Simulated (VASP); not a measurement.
# Ir (Fm-3m) in VASP: notebook, part 2 of 2

VASP 6.6.1. The steps go on from the part before.

### 3 Relaxation of cell and atoms, PBE, target pressure 2 GPa, at which the enthalpy is minimised

This run uses another cell than the first one, of 14.06 Å³/atom.

The input, INCAR:

```
ALGO = Normal
EDIFF = 1E-7
EDIFFG = -0.01
ENCUT = 500
GGA = PE
GGA_COMPAT = F
IBRION = 2
ISIF = 3
ISMEAR = -1
LASPH = T
LCHARG = F
LREAL = F
LWAVE = F
NELM = 120
NELMIN = 4
NSW = 80
PREC = Accurate
PSTRESS = 20.0
SIGMA = 0.1
```

The input, KPOINTS:

```
k-points
0
Gamma
  14 14 14
```

The input, POSCAR:

```
Ir
1.0
    0.0000000000      1.9156000000      1.9156000000
    1.9156000000      0.0000000000      1.9156000000
    1.9156000000      1.9156000000      0.0000000000
Ir
1
Direct
    0.0000000000      0.0000000000      0.0000000000
```

Potentials or basis: VASP PAW PBE potentials, release 64 (Ir).

On the command line:

```console
> cat potpaw_PBE.64/Ir/POTCAR > POTCAR
> mpirun -np 1 vasp_std > vasp.out
```

It took 27 s on 1 thread of Intel Xeon 8481C, shared host; peak memory 0.14 GiB.

Results (log left out):

```yaml
Free_energy: -8.8595 eV
Relaxed_volume: 14.45 Å³/atom
Relaxed_cell: a = 2.734 Å, b = 2.734 Å, c = 2.734 Å, α = 60.00°, β = 60.00°, γ = 60.00°
Space_group_after_relaxing_to_0.1_Å: Fm-3m (No. 225)
Energy_change_on_relaxing_the_run_minimises_the_enthalpy: -17.5 meV/atom
Ionic_steps: 4
Pressure_after_relaxing: 2.0 GPa
Band_gap_on_the_k_mesh: zero (an odd number of electrons rules out a gap without spin polarisation)
```

Step by step:
| step | energy change (eV) | largest force (eV/Å) | pressure (GPa) | volume (Å³) |
| --- | --- | --- | --- | --- |
| 1 | 0.0000 | 0.0000 | 12.59 | 14.06 |
| 2 | 0.1196 | 0.0000 | -26.43 | 16.04 |
| 3 | -0.0177 | 0.0000 | 1.53 | 14.47 |
| 4 | -0.0175 | 0.0000 | 1.98 | 14.45 |

Final structure:
```yaml
crystal:
  lattice:
    - [0.00000, 1.93330, 1.93330]
    - [1.93330, 0.00000, 1.93330]
    - [1.93330, 1.93330, 0.00000]
  atoms:
    - { symbol: Ir, position: [0.00000, 0.00000, 0.00000] }
```

Levels at points of the mesh, in eV from the Fermi level:
| k point | band 2 | band 3 | band 4 | band 5 | band 6 | band 7 |
| --- | --- | --- | --- | --- | --- | --- |
| (0.00, 0.00, 0.00) | -3.69 | -3.69 | -3.69 | -1.09 | -1.09 | 14.44 |
| (0.50, 0.00, 0.00) | -3.79 | -3.79 | -0.63 | 0.93 | 0.93 | 7.12 |
| (0.50, 0.50, 0.00) | -7.04 | 0.90 | 1.49 | 1.49 | 1.78 | 10.29 |

Caveat: the cell is relaxed towards a set pressure, so the run minimises the enthalpy, not the energy; spin-orbit coupling is left out, which moves the levels of the heavy elements. PBE usually gives volumes a little too large and moduli too small.

### 4 Relaxation of cell and atoms, PBE, target pressure 4 GPa, at which the enthalpy is minimised

This run uses another cell than the first one, of 14.06 Å³/atom.

The input, INCAR:

```
PREC = Accurate
ENCUT = 500
EDIFF = 1E-7
ISMEAR = -1
SIGMA = 0.1
LREAL = False
LASPH = True
NELM = 120
ALGO = Normal
ISIF = 3
LWAVE = False
LCHARG = False
GGA = PE
IBRION = 2
NSW = 80
EDIFFG = -0.01
PSTRESS = 40.0
GGA_COMPAT = False
NELMIN = 4
```

The input, KPOINTS:

```
regular mesh
0
Gamma
  14 14 14
```

POSCAR is that of step 3.

On the command line:

```console
> cat potpaw_PBE.64/Ir/POTCAR > POTCAR
> mpirun -np 1 vasp_std > vasp.out
```

Run time: 33 s. Hardware: 1 thread of Intel Xeon 8481C, shared host; peak memory 0.14 GiB.

It converged, with:

* Free energy: -8.8580 eV
* Relaxed volume: 14.37 Å³/atom
* Relaxed cell: a = 2.729 Å, b = 2.729 Å, c = 2.729 Å, α = 60.00°, β = 60.00°, γ = 60.00°
* Space group after relaxing (to 0.1 Å): Fm-3m (No. 225)
* Energy change on relaxing (the run minimises the enthalpy): -16.0 meV/atom
* Ionic steps: 4
* Pressure after relaxing: 4.0 GPa
* Band gap on the k mesh: zero (an odd number of electrons rules out a gap without spin polarisation)

The path:
```
step  energy change (eV)  largest force (eV/Å)  pressure (GPa)  volume (Å³)
   1              0.0000                0.0000           12.59        14.06
   2              0.0619                0.0000          -21.21        15.65
   3             -0.0163                0.0000            3.69        14.38
   4             -0.0160                0.0000            3.98        14.37
```

Final structure:
```yaml
crystal:
  lattice:
    - [0.00000, 1.92975, 1.92975]
    - [1.92975, 0.00000, 1.92975]
    - [1.92975, 1.92975, 0.00000]
  atoms:
    - { symbol: Ir, position: [0.00000, 0.00000, 0.00000] }
```

Levels at points of the mesh, in eV from the Fermi level:
| k point | band 2 | band 3 | band 4 | band 5 | band 6 | band 7 |
| --- | --- | --- | --- | --- | --- | --- |
| (0.00, 0.00, 0.00) | -3.72 | -3.72 | -3.72 | -1.10 | -1.10 | 14.43 |
| (0.50, 0.00, 0.00) | -3.82 | -3.82 | -0.65 | 0.94 | 0.94 | 7.18 |
| (0.50, 0.50, 0.00) | -7.09 | 0.91 | 1.51 | 1.51 | 1.78 | 10.37 |

Caveat: the cell is relaxed towards a set pressure, so the run minimises the enthalpy, not the energy; spin-orbit coupling is left out, which moves the levels of the heavy elements.

### 5 Relaxation of cell and atoms, PBE

This run uses another cell than the first one, of 14.06 Å³/atom.

The input, INCAR:

```
  PREC = Accurate
  ENCUT = 500
  EDIFF = 1E-7
  ISMEAR = -1
  SIGMA = 0.1
  LREAL = False
  LASPH = True
  NELM = 120
  ALGO = Normal
  ISIF = 3
  LWAVE = False
  LCHARG = False
  GGA = PE
  IBRION = 2
  NSW = 80
  EDIFFG = -0.01
  GGA_COMPAT = False
  NELMIN = 4
```

The input, KPOINTS:

```
Automatic mesh
0
Gamma
  14 14 14
```

POSCAR is that of step 4.

On the command line:

```console
> cat potpaw_PBE.64/Ir/POTCAR > POTCAR
> mpirun -np 1 vasp_std > vasp.out
```

Wall time 25 s (1 thread of Intel Xeon 8481C, shared host); peak memory 0.14 GiB.

Results (log left out):

| Quantity | Value |
| --- | --- |
| Free energy | -8.8600 eV |
| Relaxed volume | 14.54 Å³/atom |
| Relaxed cell | a = 2.739 Å, b = 2.739 Å, c = 2.739 Å, α = 60.00°, β = 60.00°, γ = 60.00° |
| Space group after relaxing (to 0.1 Å) | Fm-3m (No. 225) |
| Energy gained by relaxing | 18.0 meV/atom |
| Ionic steps | 4 |
| Pressure after relaxing | -0.1 GPa |
| Band gap on the k mesh | zero (an odd number of electrons rules out a gap without spin polarisation) |

Step by step:
```csv
step,energy change (eV),largest force (eV/Å),pressure (GPa),volume (Å³)
1,0.0000,0.0000,12.59,14.06
2,0.1901,0.0000,-30.89,16.43
3,-0.0179,0.0000,-0.63,14.56
4,-0.0180,0.0000,-0.06,14.54
```

Final structure:
```
CELL_PARAMETERS angstrom
0.00000 1.93701 1.93701
1.93701 0.00000 1.93701
1.93701 1.93701 0.00000
ATOMIC_POSITIONS crystal
Ir 0.00000 0.00000 0.00000
```

Levels at points of the mesh, in eV from the Fermi level:
```csv
k point,band 1,band 2,band 3,band 4,band 5,band 6,band 7,band 8
"(0.00, 0.00, 0.00)",-10.76,-3.66,-3.66,-3.66,-1.08,-1.08,14.45,19.87
"(0.50, 0.00, 0.00)",-7.75,-3.75,-3.75,-0.62,0.92,0.92,7.06,13.98
"(0.50, 0.50, 0.00)",-7.53,-6.98,0.89,1.47,1.47,1.78,10.22,11.65
```

Caveat: spin-orbit coupling is left out, which moves the levels of the heavy elements. Zero-point motion and thermal expansion aren't in these numbers.

### 6 Single point, PBE

This run uses another cell than the first one, of 14.28 Å³/atom.

The input, INCAR:

```
SYSTEM = Ir
  ALGO = Normal
  EDIFF = 1E-6
  ENCUT = 500
  GGA = PE
  GGA_COMPAT = .False.
  ISIF = 2
  ISMEAR = -1
  LASPH = .True.
  LCHARG = .False.
  LREAL = .False.
  LWAVE = .False.
  NBANDS = 10
  NELM = 120
  PREC = Accurate
  SIGMA = 0.1
```

The input, KPOINTS:

```
k-points
0
Gamma
  14 14 14
  0 0 0
```

The input, POSCAR:

```
Ir
1.0
    0.0000000000      1.9254141826      1.9254141826
    1.9254141826      0.0000000000      1.9254141826
    1.9254141826      1.9254141826      0.0000000000
Ir
1
Direct
    0.0000000000      0.0000000000      0.0000000000
```

Potentials or basis: VASP PAW PBE potentials, release 64 (Ir).

On the command line:

```console
> cat potpaw_PBE.64/Ir/POTCAR > POTCAR
> mpirun -np 1 vasp_std > vasp.out
```

OUTCAR:

```text
SYSTEM = Ir
   EDIFF = 1E-6
   ENCUT = 500
   GGA = PE
   ISIF = 2
   ISMEAR = -1
   LASPH = .True.
   LREAL = .False.
   NELM = 120
   PREC = Accurate

 ion  position               nearest neighbor table
   1  0.000  0.000  0.000-

  LATTYP: Found a face centered cubic cell.
 ALAT       =     3.8508283652

  Lattice vectors:

 A1 = (   0.0000000000,   1.9254141826,   1.9254141826)
 A2 = (   1.9254141826,   0.0000000000,   1.9254141826)
[... 490 lines left out ...]
     10      31.1407      0.00000

 [... further k-points ...]

------------------------ aborting loop because EDIFF is reached ----------------------------------------

  FORCE on cell =-STRESS in cart. coord.  units (eV):
  Direction    XX          YY          ZZ          XY          YZ          ZX
  --------------------------------------------------------------------------------------
  -------------------------------------------------------------------------------------
  Total        0.5804507      0.5804507      0.5804507     -0.0000000     -0.0000000      0.0000000
  in kB       65.1438547     65.1438547     65.1438547     -0.0000000     -0.0000000      0.0000000
  external PRESSURE =      65.1438547 kB  Pullay stress =       0.0000000 kB

 VOLUME and BASIS-vectors are now :
 -----------------------------------------------------------------------------
  energy-cutoff  :      500.00
  volume of cell :       14.28
      direct lattice vectors                 reciprocal lattice vectors
     0.000000000  1.925414183  1.925414183    -0.259684386  0.259684386  0.259684386
     1.925414183  0.000000000  1.925414183     0.259684386 -0.259684386  0.259684386
     1.925414183  1.925414183  0.000000000     0.259684386  0.259684386 -0.259684386

 POSITION                                       TOTAL-FORCE (eV/Angst)
 -----------------------------------------------------------------------------------
      0.00000      0.00000      0.00000         0.000000     -0.000000     -0.000000
 -----------------------------------------------------------------------------------
    total drift:                                0.000000      0.000000     -0.000000

  FREE ENERGIE OF THE ION-ELECTRON SYSTEM (eV)
  ---------------------------------------------------
  free  energy   TOTEN  =        -8.8550587456 eV

  energy  without entropy=       -8.8198632373  energy(sigma->0) =       -8.83746099
```

stdout:

```text
POSCAR found type information on POSCAR Ir
 POSCAR found :  1 types and       1 ions
 scaLAPACK will be used
 LDA part: xc-table for (Slater+PW92), standard interpolation
 POSCAR, INCAR and KPOINTS ok, starting setup
 FFT: planning ... GRIDC
 FFT: planning ... GRID_SOFT
 FFT: planning ... GRID
 WAVECAR not read
 entering main loop
```

It took 10 s on 1 thread of Intel Xeon 8481C, shared host; peak memory 0.14 GiB.

What came out:

```yaml
Free_energy: -8.8551 eV
Pressure: 6.5 GPa
Band_gap_on_the_k_mesh: zero (an odd number of electrons rules out a gap without spin polarisation)
```

Caveat: the cell stands under pressure; spin-orbit coupling is left out, which moves the levels of the heavy elements.

### 7 Overview

| task | cell | gap on the mesh (eV) | pressure (GPa) |
| --- | --- | --- | --- |
| single point | a = 2.728 Å, angles 60.0°, 1 atom | none | 4.5 |
| relaxation of cell and atoms | relaxed to 2 GPa from a = 2.709 Å, angles 60.0°, 1 atom | none | 2.0 |
| relaxation of cell and atoms | relaxed to 4 GPa from a = 2.709 Å, angles 60.0°, 1 atom | none | 4.0 |
| relaxation of cell and atoms | relaxed from a = 2.709 Å, angles 60.0°, 1 atom | none | -0.1 |
| single point | a = 2.723 Å, angles 60.0°, 1 atom | none | 6.5 |

Alike in all rows: level PBE; potentials or basis VASP PAW PBE potentials, release 64 (Ir); no spin polarisation; k mesh 14 × 14 × 14; cutoff (eV) 500; smearing fermi-dirac 0.1 eV.

Caveats: spin-orbit coupling is left out, which moves the levels of the heavy elements; the cell stands under pressure (at least some runs); the cell is relaxed towards a set pressure, so the run minimises the enthalpy, not the energy (at least some runs).

Total energies depend on the potentials used, so only differences within one code and one set of settings carry meaning.
